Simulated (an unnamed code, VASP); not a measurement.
**Sb in VASP and in the unnamed code**

```
Sb
1.0
     3.49085    0.00000    0.00000
    -1.74542    3.02316    0.00000
     0.00000    0.00000   17.03283
Sb
6
Cartesian
  1.7454 1.0077 11.3573
  1.7454 1.0077 5.6756
  1.7454 1.0077 0.0000
  0.0000 0.0000 14.1214
  0.0000 0.0000 8.5164
  0.0000 0.0000 2.9115
```

Alike in both runs: task relaxation of cell and atoms; functional PBE; k mesh 6 × 6 × 1; occupations gaussian, width 0.1 eV; no spin polarisation.

```csv
,VASP,unnamed code
version,VASP 6.6.1,unnamed code
potentials or method,"VASP PAW PBE potentials, release 64 (Sb)","scalar-relativistic, plane waves, PAW"
plane-wave cutoff (eV),500,420
valence electrons in the cell,30,90
```

VASP gave:

| Item | Value |
| --- | --- |
| gap on the k mesh at the Fermi level, each at its own relaxed structure (eV) | none |
| relaxed volume (Å³/atom) | 27.26 |
| relaxed length of the cell vector where the two differ most in proportion (Å) | 16.845 |

Q: What did the unnamed code give for the same quantities?

A: gap on the k mesh at the Fermi level, each at its own relaxed structure (eV): none; relaxed volume (Å³/atom): 27.25; relaxed length of the cell vector where the two differ most in proportion (Å): 16.789.

A gap of «none» marks a metal or a gap that the smearing closes. VASP's potentials hold 30 valence electrons a cell and the unnamed code's 90, so a difference there can come from the potentials and not from the codes.

The k mesh is coarse, so the values compare programs but aren't converged. Neither program's run includes spin-orbit coupling. Noted on VASP's run: too few bands were computed for a metal, which touches its energy and stress.

Time and hardware:

|  | VASP | unnamed code |
| --- | --- | --- |
| wall time | not given | 49 s |
| run on | 4 cores (one MPI rank each) | 1 thread |
| processor | Intel Xeon Platinum 8375C (Ice Lake) | Intel Xeon at 2.5 GHz (Skylake/Cascade Lake) |
| launch command | `mpirun -np 4 vasp_std > vasp.out` | `dft run input.yaml --threads 1 --pin off --max-ram 2560MiB --backend cpu --events-out ev --progress --plain --runs-dir out` |

Each run was timed once on a shared host, so it is rough. The unnamed code's time covers its whole relaxation, of 5 steps. The unnamed code was a development build.
